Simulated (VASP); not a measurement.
Write the native input for VASP 6.6.1 that does the following.

| Quantity | Value |
| --- | --- |
| Task | single point |
| Functional | PBE |
| Potentials or basis | VASP PAW PBE potentials, release 64 (Si, C, H) |
| Cutoff | 520 eV |
| k mesh | 1 × 1 × 1 |
| Occupations | fermi-dirac, width 0.01 eV |
| Spin | collinear spin |
| Fixed moment | 1 μB |
| Dipole correction | no |
| Further INCAR settings | LREAL = Auto; ALGO = Normal; EDIFF = 1e-06; NBANDS = 88 |

The structure of Si15HC16 (a cell with a defect) lies in POSCAR:

```
Si15HC16
1.0
    6.1879230256      0.0000000581      0.0000000000
   -3.0939615631      5.3588985078      0.0000000000
    0.0000000000      0.0000000000     10.1287833594
Si C H
15 16 1
Direct
    0.3354653376      0.1639970301      0.9370043084
    0.0069966844      0.0072527286      0.6879276065
   -0.0034201827     -0.0051672195      0.1877723696
    0.3303767752      0.6582929011      0.9339299637
    0.1548616414      0.8350191962      0.4367802693
   -0.0122875216      0.5005103414      0.6895993616
   -0.0057954364      0.4942282272      0.1887264499
    0.8321875669      0.1628971178      0.9369743311
    0.6404679272      0.2926412747      0.4249756697
    0.4982151813     -0.0064420219      0.6862202588
    0.4923524214     -0.0134383888      0.1832255534
    0.8364871352      0.6685628087      0.9421264450
    0.6863861527      0.8413747840      0.4372623215
    0.5167298793      0.5039409232      0.6898057785
    0.4975072703      0.4956553802      0.1881349772
    0.3408752088      0.1678991540      0.7500356951
    0.1624329133      0.3299179755      0.2354988993
    0.0184057390      0.0270173631      0.5001645575
    0.0019452473      0.0013805458      0.0015300075
    0.3299097549      0.6566021694      0.7437303966
    0.1603301928      0.8271956344      0.2496621389
   -0.0888989799      0.5308494257      0.5130695770
   -0.0015786694      0.4962854866      0.0007054307
    0.8331944153      0.1651090065      0.7490090342
    0.6561739395      0.3192069188      0.2434451545
    0.4866983973     -0.0258439045      0.4999011262
    0.4960654938     -0.0086887151     -0.0024246768
    0.8430255940      0.6776015318      0.7606141754
    0.6637696241      0.8289316262      0.2494741788
    0.6230352051      0.5418171793      0.5136777730
    0.4996713491      0.4976614130      0.0004825293
    0.1308604790      0.2264267401      0.4727483798
```

One way to write it, as run:

INCAR

```
PREC = Accurate
ENCUT = 520
EDIFF = 1E-6
ISMEAR = -1
SIGMA = 0.01
LREAL = Auto
LASPH = True
NELM = 200
ALGO = Normal
ISIF = 2
LWAVE = False
LCHARG = False
ISPIN = 2
MAGMOM = 0 0 0 0 0 0 0 0 0 0 0 0.01 0 0 0 0 0.36 0.01 0.03 0 0 0.01 0.04 0 0 0 0 0.06 0 0.01 0.03 0
LORBIT = 11
NUPDOWN = 1.0
GGA = PE
NBANDS = 88
GGA_COMPAT = False
```

KPOINTS

```
Automatic mesh
0
Gamma
  1 1 1
```

Potentials or basis: VASP PAW PBE potentials, release 64 (Si, C, H).

The run is started by

```bash
$ cat potpaw_PBE.64/Si/POTCAR potpaw_PBE.64/C/POTCAR potpaw_PBE.64/H/POTCAR > POTCAR
$ mpirun -np 1 vasp_gam > vasp.out
```

Results of the run:

| Property | Result |
| --- | --- |
| Pressure | 4.4 GPa |
| Largest force | 1.768 eV/Å |
| Net moment | 1.00 μB per cell |
| Site moments | Si -0.00, +0.00, -0.01, +0.01 (each value once); C +0.00, +0.31, +0.02, +0.03, +0.01, -0.00, +0.05 (each value once); H +0.00 μB |
| Valence electrons inside the program's atomic spheres | Si 1.65, 1.64, 1.66, 1.67, 1.72, 1.69 (each value once); C 2.57, 2.50, 2.58, 2.54, 2.47, 2.56, 2.60, 2.59, 2.48 (each value once); H 0.67 |

Caveat: the k points lie up to 1.17 Å⁻¹ apart, too coarse for converged energies, forces and pressures; the total moment is fixed, so each spin has its own Fermi level and the state may be an excited one.

It took 2.1 min on 1 thread of Intel Xeon 8481C, with other jobs on the host, peak memory 0.54 GiB.
